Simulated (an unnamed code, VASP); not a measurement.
# CaIrN2: VASP beside the unnamed code

```xyz
4
Lattice="1.6143 0.9320 4.8795 -1.6143 0.9320 4.8795 0.0000 -1.8641 4.8795" Properties=species:S:1:pos:R:3 pbc="T T T"
Ca    0.0000    0.0000    0.0000
Ir    0.0000    0.0000    7.3193
N     0.0000    0.0000   11.2559
N     0.0000    0.0000    3.3827
```

Alike in both runs: functional LDA; k mesh 8 × 8 × 8; no spin polarisation.

The unnamed code relaxed the structure, and its values are those at the end. VASP's run is a single point on that final structure, the one shown.

|  | VASP | unnamed code |
| --- | --- | --- |
| version | VASP 6.6.1 | unnamed code |
| potentials or method | VASP PAW LDA potentials, release 64 (Ca_sv, Ir, N), cutoff 520 eV | plane waves, PAW |
| occupations | methfessel-paxton of order 1, width 0.1 eV | cold |
| valence electrons in the cell | 29 | 37 |

VASP gave:

* pressure (GPa): 2.4
* rms of the force components (eV/Å): 0.046

**Question.** Estimate the unnamed code's values.

**Answer.** Pressure (GPa): 0.0; rms of the force components (eV/Å): 0.000.

LDA's correlation is that of Perdew and Zunger in VASP and of Perdew and Wang (1992) in the unnamed code. VASP's potentials hold 29 valence electrons a cell and the unnamed code's 37, so a difference there can come from the potentials and not from the codes.

Spin-orbit coupling is off throughout.
